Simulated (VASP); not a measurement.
# Ti3N3O in VASP: relaxation of the atoms with PBE

Aim: the relaxation of the atoms of Ti3N3O with PBE.

Everything below comes from runs of VASP 6.6.1. Logs are shortened: lines on timing, memory, paths and dates and some standing lists are left out, and cuts for length are marked.

**1. The cell of the first run**

The cell holds a slab with vacuum, 7 atoms: a = 3.003 Å, b = 3.003 Å, c = 21.554 Å, α = 90.00°, β = 90.00°, γ = 120.00°.

**2. Relaxation of the atoms, PBE**

File INCAR:

```
SYSTEM = Ti3N3O
ALGO = Normal
DIPOL = 0.5 0.5 0.359
EDIFF = 1E-6
EDIFFG = -0.025
ENCUT = 520
GGA = PE
IBRION = 2
IDIPOL = 3
ISIF = 2
ISMEAR = 0
KPAR = 4
LASPH = .TRUE.
LCHARG = .FALSE.
LDIPOL = .TRUE.
LREAL = .FALSE.
LWAVE = .FALSE.
NELM = 60
NSW = 50
PREC = Accurate
SIGMA = 0.1
```

File KPOINTS:

```
k-points
0
G
  9 9 1
  0 0 0
```

File POSCAR:

```
Ti3N3O
1.0
    3.0028555065      0.0000000000      0.0000000000
   -1.5014277533      2.6005491526      0.0000000000
    0.0000000000      0.0000000000     21.5541471922
N Ti O
3 3 1
Selective dynamics
Direct
    0.3333333333      0.6666666667      0.1855791354  F F F
    0.0000000000      0.0000000000      0.2993308525  F F F
    0.6666666667      0.3333333333      0.4147299352  F F F
    0.6666666667      0.3333333333      0.2424549940  F F F
    0.3333333333      0.6666666667      0.3575097830  F F F
    0.0000000000      0.0000000000      0.4664599858  T T T
    0.0000000000      0.1666666667      0.5462590140  F F T
```

Potentials or basis: VASP PAW PBE potentials, release 64 (N, Ti_sv, O).

Launch:

```
cat potpaw_PBE.64/N/POTCAR potpaw_PBE.64/Ti_sv/POTCAR potpaw_PBE.64/O/POTCAR > POTCAR
mpirun -np 4 vasp_std > vasp.out
```

OUTCAR:

```text
SYSTEM = Ti3N3O
   EDIFF = 1E-6
   EDIFFG = -0.025
   ENCUT = 520
   GGA = PE
   IBRION = 2
   ISIF = 2
   ISMEAR = 0
   LASPH = .TRUE.
   LREAL = .FALSE.
   NELM = 60
   NSW = 50
   PREC = Accurate

 ion  position               nearest neighbor table
   1  0.333  0.667  0.186-   4 2.12   4 2.12   4 2.12
   2  0.000  0.000  0.299-   4 2.12   4 2.12   4 2.12   5 2.14   5 2.14   5 2.14
   3  0.667  0.333  0.415-   6 2.06   6 2.06   6 2.06   5 2.13   5 2.13   5 2.13
   4  0.667  0.333  0.242-   2 2.12   2 2.12   2 2.12   1 2.12   1 2.12   1 2.12
   5  0.333  0.667  0.358-   3 2.13   3 2.13   3 2.13   2 2.14   2 2.14   2 2.14   6 2.92   6 2.92
                             6 2.92
   6  0.000  0.000  0.466-   7 1.79   3 2.06   3 2.06   3 2.06   5 2.92   5 2.92   5 2.92
   7  0.000  0.167  0.546-   6 1.79

  LATTYP: Found a hexagonal cell.
 ALAT       =     3.0028555065
 C/A-ratio  =     7.1778835663

  Lattice vectors:

 A1 = (   3.0028555065,   0.0000000000,   0.0000000000)
 A2 = (  -1.5014277533,   2.6005491526,   0.0000000000)
 A3 = (   0.0000000000,   0.0000000000,  21.5541471922)

Analysis of symmetry for initial positions (statically):
=====================================================================
 Subroutine PRICEL returns:
 Original cell was already a primitive cell.

 Routine SETGRP: Setting up the symmetry group for a
 hexagonal supercell.

 Subroutine GETGRP returns: Found  1 space group operations
 (whereof  1 operations were pure point group operations)
 out of a pool of 24 trial point group operations.

The static configuration has the point symmetry C_1 .

Analysis of symmetry for dynamics (positions and initial velocities):
=====================================================================
 Subroutine PRICEL returns:
 Original cell was already a primitive cell.

 Routine SETGRP: Setting up the symmetry group for a
 hexagonal supercell.

 Subroutine GETGRP returns: Found  1 space group operations
 (whereof  1 operations were pure point group operations)
 out of a pool of 24 trial point group operations.

The dynamic configuration has the point symmetry C_1 .

Analysis of constrained symmetry for selective dynamics:
=====================================================================
 Subroutine PRICEL returns:
 Original cell was already a primitive cell.

 Routine SETGRP: Setting up the symmetry group for a
 hexagonal supercell.

 Subroutine GETGRP returns: Found  1 space group operations
 (whereof  1 operations were pure point group operations)
 out of a pool of 24 trial point group operations.

The constrained configuration has the point symmetry C_1 .

 Subroutine INISYM returns: Found  1 space group operations
 (whereof  1 operations are pure point group operations),
 and found     1 'primitive' translations

----------------------------------------------------------------------------------------

                                     Primitive cell

  volume of cell :     168.3179

  direct lattice vectors                    reciprocal lattice vectors
     3.002855506  0.000000000  0.000000000     0.333016357  0.192267083  0.000000000
    -1.501427753  2.600549153  0.000000000     0.000000000  0.384534166  0.000000000
     0.000000000  0.000000000 21.554147192     0.000000000  0.000000000  0.046394784

  length of vectors
     3.002855506  3.002855507 21.554147192     0.384534166  0.384534166  0.046394784

  position of ions in fractional coordinates (direct lattice)
     0.333333333  0.666666667  0.185579135
     0.000000000  0.000000000  0.299330852
     0.666666667  0.333333333  0.414729935
     0.666666667  0.333333333  0.242454994
     0.333333333  0.666666667  0.357509783
     0.000000000  0.000000000  0.466459986
     0.000000000  0.166666667  0.546259014

[... 66 lines left out ...]
   dimension x,y,z NGX =    24 NGY =   24 NGZ =  160
   dimension x,y,z NGXF=    48 NGYF=   48 NGZF=  320
   ions per type =               3   3   1
   NGX,Y,Z   is equivalent  to a cutoff of  13.29, 13.29, 12.34 a.u.
   NGXF,Y,Z  is equivalent  to a cutoff of  26.57, 26.57, 24.68 a.u.
 SYSTEM =  Ti3N3O
   PREC   = accura    normal or accurate (medium, high low for compatibility)
   ISTART =      0    job   : 0-new  1-cont  2-samecut
   ICHARG =      2    charge: 1-file 2-atom 10-const
   ISPIN  =      1    spin polarized calculation?
   LNONCOLLINEAR =      F non collinear calculations
   LSORBIT =      F    spin-orbit coupling
   LASPH  =      T    aspherical Exc in radial PAW
   ENCUT  =  520.0 eV  38.22 Ry    6.18 a.u.   5.58  5.58 40.08*2*pi/ulx,y,z
   NELM   =     60;   NELMIN=  2; NELMDL= -5     # of ELM steps
   EDIFF  = 0.1E-05   stopping-criterion for ELM
   LREAL  =      F    real-space projection
   EDIFFG = -.3E-01   stopping-criterion for IOM
   NSW    =     50    number of steps for IOM
   IBRION =      2    ionic relax: 0-MD 1-quasi-New 2-CG
   NFREE  =      1    steps in history (QN), initial steepest desc. (CG)
   ISIF   =      2    stress and relaxation
   ISYM   =      2    0-nonsym 1-usesym 2-fastsym
   POTIM  = 0.5000    time-step for ionic-motion
   TEBEG  =    0.0;   TEEND  =   0.0 temperature during run
   PSTRESS=    0.0 pullay stress
   NELECT =      57.0000    total number of electrons
   NUPDOWN=      -1.0000    fix difference up-down
   EMIN   =  10.00;   EMAX   =-10.00  energy-range for DOS
   EFERMI =   0.00;   METHOD = LEGACY
   ISMEAR =     0;   SIGMA  =   0.10  broadening in eV -4-tet -1-fermi 0-gaus
   EFERMI_NEDOS =   21; number of points for ismear=-14 and -15
   IALGO  =     38    algorithm
   IMIX   =      4    mixing-type and parameters
     AMIX     =   0.40;   BMIX     =  1.00
     AMIX_MAG =   1.60;   BMIX_MAG =  1.00
  volume/ion in A,a.u.               =      24.05       162.27
  Fermi-wavevector in a.u.,A,eV,Ry     =   1.141098  2.156363 17.716214  1.302105
  Thomas-Fermi vector in A             =   2.277799
   LORBIT       =      0    0 simple, 1 ext, 2 COOP (PROOUT), +10 PAW based schemes
   GGA     = PE    functional components
   LHFCALC =     F    Hartree Fock is set to
   AEXX    =    0.0000 exact exchange contribution
   IVDW    =     0    specifies the selected vdW correction
   LEPSILON=     F    determine dielectric tensor
   LRPA    =     F    only Hartree local field effects (RPA)
 conjugate gradient relaxation of ions
 non-spin polarized calculation
 Gauss-broadening in eV      SIGMA  =   0.10
  energy-cutoff  :      520.00
  volume of cell :      168.32
 maximum number of plane-waves:      4581
   NGX = 11   NGY = 11   NGZ = 81

--------------------------------------- Ionic step        1  -------------------------------------------

 number of electron      57.0000016 magnetization

 Free energy of the ion-electron system (eV)
  ---------------------------------------------------
  ext. energy  EPLUGINS =         0.00000000
  ---------------------------------------------------
  free energy    TOTEN  =       -61.65239936 eV

  energy without entropy =      -61.63405043  energy(sigma->0) =      -61.64322490

------------------------ aborting loop because EDIFF is reached ----------------------------------------

  FORCE on cell =-STRESS in cart. coord.  units (eV):
  Direction    XX          YY          ZZ          XY          YZ          ZX
  --------------------------------------------------------------------------------------
  -------------------------------------------------------------------------------------
  Total        1.7045061      1.6540144     -9.7561651      0.4054505      0.5617566      0.2144017
  in kB       16.2247795     15.7441607    -92.8665639      3.8593847      5.3472249      2.0408378
  external PRESSURE =     -20.2992079 kB  Pullay stress =       0.0000000 kB
[... 104 lines left out ...]
  FREE ENERGIE OF THE ION-ELECTRON SYSTEM (eV)
  ---------------------------------------------------
  free  energy   TOTEN  =       -61.8997099337 eV

  energy  without entropy=      -61.8819504274  energy(sigma->0) =      -61.89083018

 dipolmoment           0.000000      0.000000     -0.000586 electrons x Angstroem

[... ionic steps 4 to 10 ...]

--------------------------------------- Ionic step       11  -------------------------------------------

 number of electron      57.0000016 magnetization

------------------------ aborting loop because EDIFF is reached ----------------------------------------

 vacuum level on the upper side and lower side of the slab       (xc-potential included)        -0.038        -0.184

  FORCE on cell =-STRESS in cart. coord.  units (eV):
  Direction    XX          YY          ZZ          XY          YZ          ZX
  --------------------------------------------------------------------------------------
  -------------------------------------------------------------------------------------
  Total        1.1984105      1.8800381     -4.0831958      0.3246968      2.6521977     -0.9522592
  in kB       11.4073781     17.8956256    -38.8669482      3.0907097     25.2456255     -9.0643239
  external PRESSURE =      -3.1879815 kB  Pullay stress =       0.0000000 kB
[... 69 lines left out ...]
--------------------------------------- Ionic step       13  -------------------------------------------

 number of electron      57.0000015 magnetization

 dipolmoment           0.000000      0.000000      0.006766 electrons x Angstroem

 Free energy of the ion-electron system (eV)
  ---------------------------------------------------
  ext. energy  EPLUGINS =         0.00000000
  ---------------------------------------------------
  free energy    TOTEN  =       -62.06783507 eV

  energy without entropy =      -62.05064798  energy(sigma->0) =      -62.05924153

 E-fermi :  -1.3061     XC(G=0):  -5.7929

 val. band max:       -1.3092448135   @ k =  -0.2222   0.4444   0.0000
 cond. band min:      -1.2803861528   @ k =  -0.2222   0.3333   0.0000
 fundamental gap:      0.0288586607
 Fermi energy:        -1.3061152377

 k-point     1 :       0.0000    0.0000    0.0000
  band No.  band energies     occupation
      1     -58.9718      2.00000
      2     -58.2504      2.00000
      3     -57.8869      2.00000
      4     -35.3650      2.00000
      5     -35.0340      2.00000
      6     -35.0286      2.00000
[... 877 lines left out ...]
     33       0.9893      0.00000
     34       1.2822      0.00000

 [... further k-points ...]

------------------------ aborting loop because EDIFF is reached ----------------------------------------

 vacuum level on the upper side and lower side of the slab       (xc-potential included)         0.069        -0.084

  FORCE on cell =-STRESS in cart. coord.  units (eV):
  Direction    XX          YY          ZZ          XY          YZ          ZX
  --------------------------------------------------------------------------------------
  -------------------------------------------------------------------------------------
  Total        1.2139004      1.8976107     -3.9117651      0.3301573      2.6621002     -1.0225625
  in kB       11.5548229     18.0628948    -37.2351408      3.1426870     25.3398850     -9.7335234
  external PRESSURE =      -2.5391410 kB  Pullay stress =       0.0000000 kB
[... 22 lines left out ...]
  FREE ENERGIE OF THE ION-ELECTRON SYSTEM (eV)
  ---------------------------------------------------
  free  energy   TOTEN  =       -62.0678350662 eV

  energy  without entropy=      -62.0506479848  energy(sigma->0) =      -62.05924153

 reached required accuracy - stopping structural energy minimisation

 vacuum level on the upper side and lower side of the slab         7.031         6.875
```

Wall time 19 min (4 MPI ranks of Intel Xeon Platinum 8259CL at 2.50GHz (Skylake/Cascade Lake), shared host); peak memory 0.44 GiB.

Results:

```yaml
Free_energy: -62.0678 eV
Energy_gained_by_relaxing: 59.3 meV/atom
Ionic_steps: 13
Band_gap_on_the_k_mesh: zero (an odd number of electrons rules out a gap without spin polarisation)
```

The path:
| step | energy change (eV) | largest force on free atoms (eV/Å) | pressure (GPa) |
| --- | --- | --- | --- |
| 1 | 0.0000 | 4.9343 | -2.03 |
| 2 | 2.6569 | 28.9826 | 10.52 |
| 3 | -0.2473 | 3.3361 | -1.57 |
| 4 | -0.3488 | 2.0424 | -1.13 |
| 5 | -0.3993 | 0.7686 | -0.19 |
| 6 | -0.4015 | 0.4280 | -0.39 |
| 7 | -0.4015 | 0.4797 | -0.34 |
| 8 | -0.4090 | 0.3200 | -0.33 |
| 9 | -0.4146 | 0.1159 | -0.31 |
| 10 | -0.4151 | 0.0860 | -0.31 |
| 11 | -0.4152 | 0.1222 | -0.32 |
| 12 | -0.4154 | 0.0543 | -0.28 |
| 13 | -0.4154 | 0.0173 | -0.25 |

Final structure:
```
N Ti O
1.0
     3.00286    0.00000    0.00000
    -1.50143    2.60055    0.00000
     0.00000    0.00000   21.55415
N Ti O
3 3 1
Direct
  0.33333 0.66667 0.18558
  0.00000 0.00000 0.29933
  0.66667 0.33333 0.41473
  0.66667 0.33333 0.24246
  0.33333 0.66667 0.35751
  0.00405 0.98675 0.47000
  0.00000 0.16667 0.54195
```

Caveat: an odd number of electrons without spin polarisation forces a metal; a magnetic or distorted state may lie lower.

The gap in the log of VASP goes by the Fermi energy; the results here count the filled bands.